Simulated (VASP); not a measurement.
# BaF2 (Fm-3m) in VASP: further runs

BaF2 is run at these levels: PBE; tasks: single point.

All numbers are computed with VASP 6.6.1; they aren't measurements. Logs are shortened: lines on timing, memory, paths and dates and some standing lists are left out, and cuts for length are marked.

## 1. The cell of the first run

The structure is cubic, space group Fm-3m (No. 225). Conventional cell: a = 6.008 Å, b = 6.008 Å, c = 6.008 Å, α = 90.00°, β = 90.00°, γ = 90.00°. Within 3.4 Å of Ba (site symmetry m-3m) lie 8 F at 2.60 Å. Within 3.4 Å of F (site symmetry -43m) lie 4 Ba at 2.60 Å and 6 F at 3.00 Å.

## 2. Single point, PBE (strain -3.0%)

File INCAR:

```
ALGO = Normal
EDIFF = 1E-6
ENCUT = 600
GGA = PE
GGA_COMPAT = False
ISIF = 2
ISMEAR = -1
LASPH = True
LCHARG = False
LREAL = False
LWAVE = False
NBANDS = 19
NELM = 120
PREC = Accurate
SIGMA = 0.02
```

File KPOINTS:

```
k-points
0
Gamma
  8 8 8
```

File POSCAR:

```
BaF2
1.0
    0.0000000000      3.0042488586      3.0042488586
    3.0042488586      0.0000000000      3.0042488586
    3.0042488586      3.0042488586      0.0000000000
Ba F
1 2
Direct
    0.0000000000      0.0000000000      0.0000000000
    0.2500000000      0.2500000000      0.2500000000
    0.7500000000      0.7500000000      0.7500000000
```

Potentials or basis: VASP PAW PBE potentials, release 64 (Ba_sv, F).

Started as:

```bash
$ cat potpaw_PBE.64/Ba_sv/POTCAR potpaw_PBE.64/F/POTCAR > POTCAR
$ mpirun -np 1 vasp_std > vasp.out
```

OUTCAR:

```text
EDIFF = 1E-6
   ENCUT = 600
   GGA = PE
   ISIF = 2
   ISMEAR = -1
   LASPH = True
   LREAL = False
   NELM = 120
   PREC = Accurate

 ion  position               nearest neighbor table
   1  0.000  0.000  0.000-   3 2.60   3 2.60   3 2.60   2 2.60   2 2.60   2 2.60   3 2.60   2 2.60

   2  0.250  0.250  0.250-   1 2.60   1 2.60   1 2.60   1 2.60
   3  0.750  0.750  0.750-   1 2.60   1 2.60   1 2.60   1 2.60

  LATTYP: Found a face centered cubic cell.
 ALAT       =     6.0084977172

  Lattice vectors:

 A1 = (   0.0000000000,   3.0042488586,   3.0042488586)
 A2 = (   3.0042488586,   0.0000000000,   3.0042488586)
 A3 = (   3.0042488586,   3.0042488586,   0.0000000000)

Analysis of symmetry for initial positions (statically):
=====================================================================
 Subroutine PRICEL returns:
 Original cell was already a primitive cell.

 Routine SETGRP: Setting up the symmetry group for a
 face centered cubic supercell.

 Subroutine GETGRP returns: Found 48 space group operations
 (whereof 48 operations were pure point group operations)
 out of a pool of 48 trial point group operations.

The static configuration has the point symmetry O_h .

Analysis of symmetry for dynamics (positions and initial velocities):
=====================================================================
 Subroutine PRICEL returns:
 Original cell was already a primitive cell.

 Routine SETGRP: Setting up the symmetry group for a
 face centered cubic supercell.

 Subroutine GETGRP returns: Found 48 space group operations
 (whereof 48 operations were pure point group operations)
 out of a pool of 48 trial point group operations.

The dynamic configuration has the point symmetry O_h .

 Subroutine INISYM returns: Found 48 space group operations
 (whereof 48 operations are pure point group operations),
 and found     1 'primitive' translations

----------------------------------------------------------------------------------------

                                     Primitive cell

  volume of cell :      54.2298

  direct lattice vectors                    reciprocal lattice vectors
     0.000000000  3.004248859  3.004248859    -0.166430953  0.166430953  0.166430953
     3.004248859  0.000000000  3.004248859     0.166430953 -0.166430953  0.166430953
     3.004248859  3.004248859  0.000000000     0.166430953  0.166430953 -0.166430953

  length of vectors
     4.248649481  4.248649481  4.248649481     0.288266866  0.288266866  0.288266866

  position of ions in fractional coordinates (direct lattice)
     0.000000000  0.000000000  0.000000000
     0.250000000  0.250000000  0.250000000
     0.750000000  0.750000000  0.750000000

  ion indices of the primitive-cell ions
   primitive index   ion index
                 1           1
                 2           2
                 3           3

----------------------------------------------------------------------------------------

 KPOINTS: k-points

Automatic generation of k-mesh.
 Grid dimensions read from file:
 generate k-points for:    8    8    8

 Generating k-lattice:

  Cartesian coordinates                     Fractional coordinates (reciprocal lattice)
    -0.020803869  0.020803869  0.020803869     0.125000000  0.000000000  0.000000000
     0.020803869 -0.020803869  0.020803869     0.000000000  0.125000000  0.000000000
     0.020803869  0.020803869 -0.020803869     0.000000000  0.000000000  0.125000000

  Length of vectors
     0.036033358  0.036033358  0.036033358

  Shift w.r.t. Gamma in fractional coordinates (k-lattice)
     0.000000000  0.000000000  0.000000000

 Subroutine IBZKPT returns following result:
 ===========================================

 Found     29 irreducible k-points:

 Following reciprocal coordinates:
            Coordinates               Weight
  0.000000  0.000000  0.000000      1.000000
  0.125000  0.000000  0.000000      8.000000
  0.250000  0.000000  0.000000      8.000000
  0.375000  0.000000  0.000000      8.000000
  0.500000  0.000000  0.000000      4.000000
  0.125000  0.125000  0.000000      6.000000
[... 16 lines left out ...]
  0.500000  0.250000  0.125000     48.000000
 -0.375000  0.250000  0.125000     24.000000
 [... further k-points ...]
   k-points           NKPTS =     29   k-points in BZ     NKDIM =     29   number of bands    NBANDS=     19
   number of dos      NEDOS =    301   number of ions     NIONS =      3
   total plane-waves  NPLWV =  46656
   dimension x,y,z NGX =    36 NGY =   36 NGZ =   36
   dimension x,y,z NGXF=    72 NGYF=   72 NGZF=   72
   ions per type =               1   2
   NGX,Y,Z   is equivalent  to a cutoff of  14.09, 14.09, 14.09 a.u.
   NGXF,Y,Z  is equivalent  to a cutoff of  28.17, 28.17, 28.17 a.u.
 SYSTEM =  unknown system
   PREC   = accura    normal or accurate (medium, high low for compatibility)
   ISTART =      0    job   : 0-new  1-cont  2-samecut
   ICHARG =      2    charge: 1-file 2-atom 10-const
   ISPIN  =      1    spin polarized calculation?
   LNONCOLLINEAR =      F non collinear calculations
   LSORBIT =      F    spin-orbit coupling
   LASPH  =      T    aspherical Exc in radial PAW
   ENCUT  =  600.0 eV  44.10 Ry    6.64 a.u.   8.49  8.49  8.49*2*pi/ulx,y,z
   NELM   =    120;   NELMIN=  2; NELMDL= -5     # of ELM steps
   EDIFF  = 0.1E-05   stopping-criterion for ELM
   LREAL  =      F    real-space projection
   EDIFFG = 0.1E-04   stopping-criterion for IOM
   NSW    =      0    number of steps for IOM
   IBRION =     -1    ionic relax: 0-MD 1-quasi-New 2-CG
   NFREE  =      0    steps in history (QN), initial steepest desc. (CG)
   ISIF   =      2    stress and relaxation
   ISYM   =      2    0-nonsym 1-usesym 2-fastsym
   POTIM  = 0.5000    time-step for ionic-motion
   TEBEG  =    0.0;   TEEND  =   0.0 temperature during run
   PSTRESS=    0.0 pullay stress
   NELECT =      24.0000    total number of electrons
   NUPDOWN=      -1.0000    fix difference up-down
   EMIN   =  10.00;   EMAX   =-10.00  energy-range for DOS
   EFERMI =   0.00;   METHOD = LEGACY
   ISMEAR =    -1;   SIGMA  =   0.02  broadening in eV -4-tet -1-fermi 0-gaus
   EFERMI_NEDOS =   21; number of points for ismear=-14 and -15
   IALGO  =     38    algorithm
   IMIX   =      4    mixing-type and parameters
     AMIX     =   0.40;   BMIX     =  1.00
     AMIX_MAG =   1.60;   BMIX_MAG =  1.00
  volume/ion in A,a.u.               =      18.08       121.99
  Fermi-wavevector in a.u.,A,eV,Ry     =   1.247573  2.357571 21.176634  1.556439
  Thomas-Fermi vector in A             =   2.381699
   LORBIT       =      0    0 simple, 1 ext, 2 COOP (PROOUT), +10 PAW based schemes
   GGA     = PE    functional components
   LHFCALC =     F    Hartree Fock is set to
   AEXX    =    0.0000 exact exchange contribution
   IVDW    =     0    specifies the selected vdW correction
   LEPSILON=     F    determine dielectric tensor
   LRPA    =     F    only Hartree local field effects (RPA)
 non-spin polarized calculation
  energy-cutoff  :      600.00
  volume of cell :       54.23
 maximum number of plane-waves:      1837
 NGX is ok and might be reduce to    36

 number of electron      23.9999997 magnetization

 Free energy of the ion-electron system (eV)
  ---------------------------------------------------
  ext. energy  EPLUGINS =         0.00000000
  ---------------------------------------------------
  free energy    TOTEN  =       -16.91017244 eV

  energy without entropy =      -16.91017244  energy(sigma->0) =      -16.91017244

 E-fermi :  -1.1719     XC(G=0):  -9.1414

 val. band max:       -1.6390301842   @ k =  -0.2500   0.2500   0.0000
 cond. band min:       5.5253345939   @ k =   0.0000   0.0000   0.0000
 fundamental gap:      7.1643647781
 Fermi energy:        -1.1719402852

 k-point     1 :       0.0000    0.0000    0.0000
  band No.  band energies     occupation
      1     -24.5872      2.00000
      2     -20.7546      2.00000
      3     -20.5253      2.00000
      4      -9.2373      2.00000
      5      -9.2373      2.00000
      6      -9.2373      2.00000
[... 11 lines left out ...]
     18      10.5030      0.00000
     19      14.4242      0.00000

 k-point     2 :       0.1250    0.0000    0.0000
  band No.  band energies     occupation
      1     -24.5388      2.00000
      2     -20.7744      2.00000
      3     -20.5877      2.00000
      4      -9.2788      2.00000
      5      -9.2737      2.00000
      6      -9.2737      2.00000
[... 11 lines left out ...]
     18      10.5113      0.00000
     19      13.7504      0.00000

 k-point     3 :       0.2500    0.0000    0.0000
  band No.  band energies     occupation
      1     -24.4147      2.00000
      2     -20.8500      2.00000
      3     -20.7180      2.00000
      4      -9.3643      2.00000
      5      -9.3581      2.00000
      6      -9.3581      2.00000
[... 11 lines left out ...]
     18      10.5467      0.00000
     19      12.7593      0.00000

 k-point     4 :       0.3750    0.0000    0.0000
  band No.  band energies     occupation
      1     -24.2776      2.00000
      2     -21.0002      2.00000
      3     -20.7872      2.00000
      4      -9.4379      2.00000
      5      -9.4379      2.00000
      6      -9.4329      2.00000
[... 11 lines left out ...]
     18      10.6108      0.00000
     19      12.7604      0.00000

 k-point     5 :       0.5000    0.0000    0.0000
  band No.  band energies     occupation
      1     -24.2161      2.00000
      2     -21.0774      2.00000
      3     -20.8056      2.00000
      4      -9.4698      2.00000
      5      -9.4698      2.00000
      6      -9.4573      2.00000
[... 11 lines left out ...]
     18      10.6494      0.00000
     19      13.3136      0.00000
[... 334 lines left out ...]
      2     -21.1749      2.00000
      3     -20.9171      2.00000
      4      -9.8051      2.00000
      5      -9.8051      2.00000
      6      -8.9752      2.00000
[... 11 lines left out ...]
     18      12.2076      0.00000
     19      14.1125      0.00000

 k-point    22 :       0.3750    0.2500    0.1250
  band No.  band energies     occupation
      1     -24.3159      2.00000
      2     -20.8690      2.00000
      3     -20.8580      2.00000
      4      -9.5265      2.00000
      5      -9.5095      2.00000
      6      -9.2252      2.00000
[... 11 lines left out ...]
     18      10.9148      0.00000
     19      13.4663      0.00000

 k-point    23 :       0.5000    0.2500    0.1250
  band No.  band energies     occupation
      1     -24.1996      2.00000
      2     -21.0010      2.00000
      3     -20.9085      2.00000
      4      -9.6199      2.00000
      5      -9.5081      2.00000
      6      -9.3162      2.00000
[... 11 lines left out ...]
     18      11.3922      0.00000
     19      13.2626      0.00000

 k-point    24 :      -0.3750    0.2500    0.1250
  band No.  band energies     occupation
      1     -24.1481      2.00000
      2     -21.0633      2.00000
      3     -20.9253      2.00000
      4      -9.6568      2.00000
      5      -9.4326      2.00000
      6      -9.4279      2.00000
[... 11 lines left out ...]
     18      11.6175      0.00000
     19      13.3014      0.00000

 [... further k-points ...]
[... 5 lines left out ...]
  --------------------------------------------------------------------------------------
  -------------------------------------------------------------------------------------
  Total        3.3464965      3.3464965      3.3464965     -0.0000000      0.0000000     -0.0000000
  in kB       98.8697078     98.8697078     98.8697078     -0.0000000      0.0000000     -0.0000000
  external PRESSURE =      98.8697078 kB  Pullay stress =       0.0000000 kB

 VOLUME and BASIS-vectors are now :
 -----------------------------------------------------------------------------
  energy-cutoff  :      600.00
  volume of cell :       54.23
      direct lattice vectors                 reciprocal lattice vectors
     0.000000000  3.004248859  3.004248859    -0.166430953  0.166430953  0.166430953
     3.004248859  0.000000000  3.004248859     0.166430953 -0.166430953  0.166430953
     3.004248859  3.004248859  0.000000000     0.166430953  0.166430953 -0.166430953

 POSITION                                       TOTAL-FORCE (eV/Angst)
 -----------------------------------------------------------------------------------
      0.00000      0.00000      0.00000         0.000000     -0.000000      0.000000
      1.50212      1.50212      1.50212        -0.000000      0.000000      0.000000
      4.50637      4.50637      4.50637         0.000000     -0.000000     -0.000000
 -----------------------------------------------------------------------------------
    total drift:                                0.000000      0.000000      0.000000

  FREE ENERGIE OF THE ION-ELECTRON SYSTEM (eV)
  ---------------------------------------------------
  free  energy   TOTEN  =       -16.9101724369 eV

  energy  without entropy=      -16.9101724369  energy(sigma->0) =      -16.91017244
```

It took 33 s on 1 thread of Intel Xeon 6975P-C (Granite Rapids), shared host; peak memory 0.21 GiB.

Results:

* Free energy: -16.9102 eV
* Pressure: 9.9 GPa
* Band gap on the k mesh: 7.16 eV (least direct gap 7.31 eV)

Levels at points of the mesh, in eV from the valence-band top:
```
           k point  band 10  band 11  band 12  band 13  band 14  band 15
(0.00, 0.00, 0.00)    -0.15    -0.15    -0.15     7.16     9.50     9.50
(0.50, 0.00, 0.00)    -0.37    -0.17    -0.17     9.53     9.53     9.66
(0.50, 0.50, 0.00)    -0.27    -0.27    -0.25     7.39     9.46    11.22
```

Caveat: the cell differs from its parent crystal (strain -3.0%); the cell stands under pressure; spin-orbit coupling is left out, which moves the levels of the heavy elements.

[end of part 1 of 2]
